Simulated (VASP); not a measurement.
# Sb (Fm-3m) in VASP: a series of runs

The runs below take Sb through single point, relaxation of cell and atoms, with PBE.

Program: VASP 6.6.1. These are calculated values, not measurements. Logs are shortened: lines on timing, memory, paths and dates and some standing lists are left out, and cuts for length are marked.

### Step 1. The cell of the first run

It takes space group Fm-3m (No. 225, cubic). Conventional cell: a = 4.792 Å, b = 4.792 Å, c = 4.792 Å, α = 90.00°, β = 90.00°, γ = 90.00°. Sb (site symmetry m-3m) has 12 Sb at 3.39 Å within 4.5 Å.

This isn't the form of Sb at room conditions, which is rhombohedral.

### Step 2. Single point, PBE

INCAR reads:

```
SYSTEM = Sb
  ALGO = Normal
  EDIFF = 1E-6
  ENCUT = 500
  GGA = PE
  GGA_COMPAT = .False.
  ISIF = 2
  ISMEAR = -1
  LASPH = .True.
  LCHARG = .False.
  LREAL = .False.
  LWAVE = .False.
  NBANDS = 12
  NELM = 120
  PREC = Accurate
  SIGMA = 0.08
```

KPOINTS reads:

```
k-points
0
Gamma
  10 7 10
  0 0 0
```

POSCAR reads:

```
Sb
1.0
   -2.3960075581      2.3960075581      0.0000000000
    0.0000000000      0.0000000000      4.7920151162
    2.3960075581      2.3960075581      0.0000000000
Sb
2
Direct
    0.0000000000      0.0000000000      0.0000000000
    0.5000000000      0.5000000000      0.5000000000
```

Potentials or basis: VASP PAW PBE potentials, release 64 (Sb).

Launch:

```bash
$ cat potpaw_PBE.64/Sb/POTCAR > POTCAR
$ mpirun -np 1 vasp_std > vasp.out
```

OUTCAR:

```text
SYSTEM = Sb
   EDIFF = 1E-6
   ENCUT = 500
   GGA = PE
   ISIF = 2
   ISMEAR = -1
   LASPH = .True.
   LREAL = .False.
   NELM = 120
   PREC = Accurate

 ion  position               nearest neighbor table
   1  0.000  0.000  0.000-   2 3.39   2 3.39   2 3.39   2 3.39   2 3.39   2 3.39   2 3.39   2 3.39

   2  0.500  0.500  0.500-   1 3.39   1 3.39   1 3.39   1 3.39   1 3.39   1 3.39   1 3.39   1 3.39

  LATTYP: Found a simple tetragonal cell.
 ALAT       =     3.3884663842
 C/A-ratio  =     1.4142135624

  Lattice vectors:

 A1 = (   2.3960075581,  -2.3960075581,   0.0000000000)
 A2 = (   2.3960075581,   2.3960075581,   0.0000000000)
 A3 = (   0.0000000000,   0.0000000000,   4.7920151162)

Analysis of symmetry for initial positions (statically):
=====================================================================
 Subroutine PRICEL returns following result:

  LATTYP: Found a face centered cubic cell.
 ALAT       =     4.7920151162

  Lattice vectors:

 A1 = (   2.3960075581,   0.0000000000,   2.3960075581)
 A2 = (   2.3960075581,   2.3960075581,   0.0000000000)
 A3 = (   0.0000000000,   2.3960075581,   2.3960075581)

   2 primitive cells build up your supercell.

 Routine SETGRP: Setting up the symmetry group for a
 simple tetragonal supercell.

 Subroutine GETGRP returns: Found 16 space group operations
 (whereof 16 operations were pure point group operations)
 out of a pool of 16 trial point group operations.

The static configuration has the point symmetry D_4h.

Analysis of symmetry for dynamics (positions and initial velocities):
=====================================================================
 Subroutine PRICEL returns following result:

  LATTYP: Found a face centered cubic cell.
 ALAT       =     4.7920151162

  Lattice vectors:

 A1 = (   2.3960075581,   0.0000000000,   2.3960075581)
 A2 = (   2.3960075581,   2.3960075581,   0.0000000000)
 A3 = (   0.0000000000,   2.3960075581,   2.3960075581)

   2 primitive cells build up your supercell.

 Routine SETGRP: Setting up the symmetry group for a
 simple tetragonal supercell.

 Subroutine GETGRP returns: Found 16 space group operations
 (whereof 16 operations were pure point group operations)
 out of a pool of 16 trial point group operations.

The dynamic configuration has the point symmetry D_4h.

 Subroutine INISYM returns: Found 16 space group operations
 (whereof 16 operations are pure point group operations),
 and found     2 'primitive' translations

----------------------------------------------------------------------------------------

                                     Primitive cell

  volume of cell :      27.5103

  direct lattice vectors                    reciprocal lattice vectors
     2.396007558  0.000000000  2.396007558     0.208680477 -0.208680477  0.208680477
     2.396007558  2.396007558  0.000000000     0.208680477  0.208680477 -0.208680477
     0.000000000  2.396007558  2.396007558    -0.208680477  0.208680477  0.208680477

  length of vectors
     3.388466384  3.388466384  3.388466384     0.361445189  0.361445189  0.361445189

  position of ions in fractional coordinates (direct lattice)
     0.000000000  0.000000000  0.000000000

  ion indices of the primitive-cell ions
   primitive index   ion index
                 1           1

----------------------------------------------------------------------------------------

 KPOINTS: k-points

Automatic generation of k-mesh.
 Grid dimensions read from file:
 generate k-points for:   10    7   10

 Generating k-lattice:

  Cartesian coordinates                     Fractional coordinates (reciprocal lattice)
    -0.020868048  0.020868048  0.000000000     0.100000000  0.000000000  0.000000000
     0.000000000  0.000000000  0.029811497     0.000000000  0.142857143  0.000000000
     0.020868048  0.020868048  0.000000000     0.000000000  0.000000000  0.100000000

  Length of vectors
     0.029511876  0.029811497  0.029511876

  Shift w.r.t. Gamma in fractional coordinates (k-lattice)
     0.000000000  0.000000000  0.000000000

 Subroutine IBZKPT returns following result:
 ===========================================

 Found     84 irreducible k-points:

 Following reciprocal coordinates:
            Coordinates               Weight
  0.000000  0.000000  0.000000      1.000000
  0.100000  0.000000  0.000000      4.000000
  0.200000  0.000000  0.000000      4.000000
  0.300000  0.000000  0.000000      4.000000
  0.400000  0.000000  0.000000      4.000000
  0.500000  0.000000  0.000000      2.000000
[... 16 lines left out ...]
  0.400000  0.428571  0.000000      8.000000
  0.500000  0.428571  0.000000      4.000000
 [... further k-points ...]
   k-points           NKPTS =     84   k-points in BZ     NKDIM =     84   number of bands    NBANDS=     12
   number of dos      NEDOS =    301   number of ions     NIONS =      2
   total plane-waves  NPLWV =  28224
   dimension x,y,z NGX =    28 NGY =   36 NGZ =   28
   dimension x,y,z NGXF=    56 NGYF=   72 NGZF=   56
   ions per type =               2
   NGX,Y,Z   is equivalent  to a cutoff of  13.74, 12.49, 13.74 a.u.
   NGXF,Y,Z  is equivalent  to a cutoff of  27.47, 24.98, 27.47 a.u.
 SYSTEM =  Sb
   PREC   = accura    normal or accurate (medium, high low for compatibility)
   ISTART =      0    job   : 0-new  1-cont  2-samecut
   ICHARG =      2    charge: 1-file 2-atom 10-const
   ISPIN  =      1    spin polarized calculation?
   LNONCOLLINEAR =      F non collinear calculations
   LSORBIT =      F    spin-orbit coupling
   LASPH  =      T    aspherical Exc in radial PAW
   ENCUT  =  500.0 eV  36.75 Ry    6.06 a.u.   6.18  8.74  6.18*2*pi/ulx,y,z
   NELM   =    120;   NELMIN=  2; NELMDL= -5     # of ELM steps
   EDIFF  = 0.1E-05   stopping-criterion for ELM
   LREAL  =      F    real-space projection
   EDIFFG = 0.1E-04   stopping-criterion for IOM
   NSW    =      0    number of steps for IOM
   IBRION =     -1    ionic relax: 0-MD 1-quasi-New 2-CG
   NFREE  =      0    steps in history (QN), initial steepest desc. (CG)
   ISIF   =      2    stress and relaxation
   ISYM   =      2    0-nonsym 1-usesym 2-fastsym
   POTIM  = 0.5000    time-step for ionic-motion
   TEBEG  =    0.0;   TEEND  =   0.0 temperature during run
   PSTRESS=    0.0 pullay stress
   NELECT =      10.0000    total number of electrons
   NUPDOWN=      -1.0000    fix difference up-down
   EMIN   =  10.00;   EMAX   =-10.00  energy-range for DOS
   EFERMI =   0.00;   METHOD = LEGACY
   ISMEAR =    -1;   SIGMA  =   0.08  broadening in eV -4-tet -1-fermi 0-gaus
   EFERMI_NEDOS =   21; number of points for ismear=-14 and -15
   IALGO  =     38    algorithm
   IMIX   =      4    mixing-type and parameters
     AMIX     =   0.40;   BMIX     =  1.00
     AMIX_MAG =   1.60;   BMIX_MAG =  1.00
  volume/ion in A,a.u.               =      27.51       185.65
  Fermi-wavevector in a.u.,A,eV,Ry     =   0.927328  1.752396 11.700153  0.859937
  Thomas-Fermi vector in A             =   2.053386
   LORBIT       =      0    0 simple, 1 ext, 2 COOP (PROOUT), +10 PAW based schemes
   GGA     = PE    functional components
   LHFCALC =     F    Hartree Fock is set to
   AEXX    =    0.0000 exact exchange contribution
   IVDW    =     0    specifies the selected vdW correction
   LEPSILON=     F    determine dielectric tensor
   LRPA    =     F    only Hartree local field effects (RPA)
 non-spin polarized calculation
  energy-cutoff  :      500.00
  volume of cell :       55.02
 maximum number of plane-waves:      1417
 NGX is ok and might be reduce to    28

 number of electron      10.0000000 magnetization

 number of electron       9.9999999 magnetization

 Free energy of the ion-electron system (eV)
  ---------------------------------------------------
  ext. energy  EPLUGINS =         0.00000000
  ---------------------------------------------------
  free energy    TOTEN  =        -7.64885935 eV

  energy without entropy =       -7.61485408  energy(sigma->0) =       -7.63185671

 E-fermi :   8.2359     XC(G=0): -10.1406

 val. band max:        8.2182550688   @ k =   0.5000   0.1429   0.0000
 cond. band min:       8.2575525117   @ k =   0.3000   0.2857   0.0000
 fundamental gap:      0.0392974429
 Fermi energy:         8.2359036763

 k-point     1 :       0.0000    0.0000    0.0000
  band No.  band energies     occupation
      1      -4.5123      2.00000
      2       0.6841      2.00000
      3       3.4408      2.00000
      4       8.6201      0.01629
      5       8.6201      0.01629
      6      12.3766      0.00000
      7      12.8639      0.00000
      8      13.4108      0.00000
      9      13.4108      0.00000
     10      13.4109      0.00000
     11      18.1312      0.00000
     12      18.1315      0.00000

 k-point     2 :       0.1000    0.0000    0.0000
  band No.  band energies     occupation
      1      -4.3831      2.00000
      2       0.7175      2.00000
      3       3.5826      2.00000
      4       7.5493      1.99963
      5       8.7519      0.00315
      6      12.4241      0.00000
      7      12.6776      0.00000
      8      12.8558      0.00000
      9      13.4258      0.00000
     10      14.0372      0.00000
     11      17.2732      0.00000
     12      18.2239      0.00000

 k-point     3 :       0.2000    0.0000    0.0000
  band No.  band energies     occupation
      1      -3.9974      2.00000
      2       0.7358      2.00000
      3       4.0057      2.00000
      4       5.9451      2.00000
      5       9.1413      0.00002
      6      10.5691      0.00000
      7      11.4845      0.00000
      8      13.0334      0.00000
      9      13.3956      0.00000
     10      16.5623      0.00000
     11      17.2085      0.00000
     12      18.5023      0.00000
[... 286 lines left out ...]
 k-point    23 :       0.4000    0.4286    0.0000
  band No.  band energies     occupation
      1      -1.5264      2.00000
      2      -0.9423      2.00000
      3       2.9455      2.00000
      4       3.5479      2.00000
      5      10.8633      0.00000
      6      11.3569      0.00000
      7      11.8013      0.00000
      8      11.8847      0.00000
      9      15.8471      0.00000
     10      16.2757      0.00000
     11      17.3338      0.00000
     12      17.3759      0.00000

 k-point    24 :       0.5000    0.4286    0.0000
  band No.  band energies     occupation
      1      -0.9166      2.00000
      2      -0.9166      2.00000
      3       2.6709      2.00000
      4       2.6709      2.00000
      5      11.5270      0.00000
      6      11.5270      0.00000
      7      11.7624      0.00000
      8      11.7624      0.00000
      9      16.4488      0.00000
     10      16.4488      0.00000
     11      16.8873      0.00000
     12      16.8873      0.00000

 [... further k-points ...]

------------------------ aborting loop because EDIFF is reached ----------------------------------------

  FORCE on cell =-STRESS in cart. coord.  units (eV):
  Direction    XX          YY          ZZ          XY          YZ          ZX
  --------------------------------------------------------------------------------------
  -------------------------------------------------------------------------------------
  Total       -0.0204784     -0.0204784     -0.1406297      0.0000000      0.0000000      0.0000000
  in kB       -0.5963250     -0.5963250     -4.0950853      0.0000000      0.0000000      0.0000000
  external PRESSURE =      -1.7625784 kB  Pullay stress =       0.0000000 kB

 VOLUME and BASIS-vectors are now :
 -----------------------------------------------------------------------------
  energy-cutoff  :      500.00
  volume of cell :       55.02
      direct lattice vectors                 reciprocal lattice vectors
    -2.396007558  2.396007558  0.000000000    -0.208680477  0.208680477  0.000000000
     0.000000000  0.000000000  4.792015116     0.000000000  0.000000000  0.208680477
     2.396007558  2.396007558  0.000000000     0.208680477  0.208680477  0.000000000

 POSITION                                       TOTAL-FORCE (eV/Angst)
 -----------------------------------------------------------------------------------
      0.00000      0.00000      0.00000        -0.000000      0.000000      0.000000
      0.00000      2.39601      2.39601         0.000000     -0.000000     -0.000000
 -----------------------------------------------------------------------------------
    total drift:                                0.000000     -0.000000      0.000000

  FREE ENERGIE OF THE ION-ELECTRON SYSTEM (eV)
  ---------------------------------------------------
  free  energy   TOTEN  =        -7.6488593502 eV

  energy  without entropy=       -7.6148540794  energy(sigma->0) =       -7.63185671
```

Run time: 15 s. Hardware: 1 thread of Intel Xeon 8481C, shared host; peak memory 0.19 GiB.

What came out:

| Property | Result |
| --- | --- |
| Free energy | -7.6489 eV |
| Pressure | -0.2 GPa |
| Band gap on the k mesh | zero (bands 5 and 6 overlap by 5.85 eV) |

Caveat: spin-orbit coupling is left out, which moves the levels of the heavy elements.

### Step 3. Relaxation of cell and atoms, PBE

INCAR reads:

```
SYSTEM = Sb
PREC = Accurate
ENCUT = 500
EDIFF = 1E-7
ISMEAR = -1
SIGMA = 0.08
LREAL = .False.
LASPH = .True.
NELM = 120
ALGO = Normal
ISIF = 3
LWAVE = .False.
LCHARG = .False.
GGA = PE
IBRION = 2
NSW = 60
EDIFFG = -0.005
GGA_COMPAT = .False.
NELMIN = 4
```

KPOINTS reads:

```
Automatic mesh
0
Gamma
  16 16 16
  0 0 0
```

POSCAR reads:

```
Sb
1.0
    0.0000000000      2.4101422642      2.4101422642
    2.4101422642      0.0000000000      2.4101422642
    2.4101422642      2.4101422642      0.0000000000
Sb
1
Direct
    0.0000000000      0.0000000000      0.0000000000
```

Potentials or basis: VASP PAW PBE potentials, release 64 (Sb).

Launch:

```bash
$ cat potpaw_PBE.64/Sb/POTCAR > POTCAR
$ mpirun -np 1 vasp_std > vasp.out
```

Wall time 38 s (1 thread of Intel Xeon 8481C, shared host); peak memory 0.17 GiB.

It converged, with:

- Free energy: -3.8274 eV
- Relaxed volume: 27.44 Å³/atom
- Relaxed cell: a = 3.386 Å, b = 3.386 Å, c = 3.386 Å, α = 60.00°, β = 60.00°, γ = 60.00°
- Space group after relaxing (to 0.1 Å): Fm-3m (No. 225)
- Energy gained by relaxing: 2.0 meV/atom
- Ionic steps: 3
- Pressure after relaxing: 0.0 GPa
- Band gap on the k mesh: zero (an odd number of electrons rules out a gap without spin polarisation)

Step by step:
```csv
step,energy change (eV),largest force (eV/Å),pressure (GPa),volume (Å³)
1,0.0000,0.0000,-1.12,28.00
2,-0.0016,0.0000,0.50,27.21
3,-0.0020,0.0000,0.00,27.44
```

Final structure:
```
Sb
1.0
     0.00000    2.39397    2.39397
     2.39397    0.00000    2.39397
     2.39397    2.39397    0.00000
Sb
1
Direct
  0.00000 0.00000 0.00000
```

Levels at points of the mesh, in eV from the Fermi level:
```tsv
k point	band 1	band 2	band 3	band 4	band 5	band 6
(0.00, 0.00, 0.00)	-12.77	5.19	5.19	5.19	9.90	9.90
(0.50, 0.00, 0.00)	-9.12	-5.69	3.55	3.55	8.06	9.06
(0.50, 0.50, 0.00)	-7.55	-4.81	0.38	0.38	4.14	4.62
```

Caveat: spin-orbit coupling is left out, which moves the levels of the heavy elements; an odd number of electrons without spin polarisation forces a metal; a magnetic or distorted state may lie lower.

The gap in the log of VASP goes by the Fermi energy; the results here count the filled bands.